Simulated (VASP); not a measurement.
Input of a VASP 6.6.1 run:

File INCAR:

```
SYSTEM = Ba
  ALGO = Normal
  EDIFF = 1E-6
  ENCUT = 500
  GGA = PE
  GGA_COMPAT = .False.
  ISIF = 2
  ISMEAR = -1
  LASPH = .True.
  LCHARG = .True.
  LELF = .True.
  LREAL = .False.
  LVHAR = .True.
  LWAVE = .False.
  NBANDS = 17
  NELM = 120
  PREC = Accurate
  SIGMA = 0.1
```

The input KPOINTS:

```
k-points
0
Gamma
  4 4 3
  0 0 0
```

Contents of POSCAR:

```
Ba
1.0
    4.4784370925      0.0000000000      0.0000000000
   -2.2392185462      3.8784402913      0.0000000000
    0.0000000000      0.0000000000      7.3391124806
Ba
2
Direct
    0.3333333333      0.6666666667      0.2500000000
    0.6666666667      0.3333333333      0.7500000000
```

Potentials or basis: VASP PAW PBE potentials, release 64 (Ba_sv).

Command:

```console
$ cat potpaw_PBE.64/Ba_sv/POTCAR > POTCAR
$ mpirun -np 1 vasp_std > vasp.out
```

Q: Predict the band gap on the k mesh.

A: Zero (bands 10 and 11 overlap by 0.15 eV).

Q: Predict the pressure.

A: 0.1 GPa.

Stress tensor (GPa, compression positive):
```
0.17 0.00 0.00
0.00 0.17 0.00
0.00 0.00 0.03
```

Caveat: the k points lie up to 0.41 Å⁻¹ apart; spin-orbit coupling is left out, which moves the levels of the heavy elements.

The PBE single point behind this (2 atoms in its input) took 25 s (wall time) on one MPI rank of Intel Xeon 8259CL. The host was shared with other jobs.
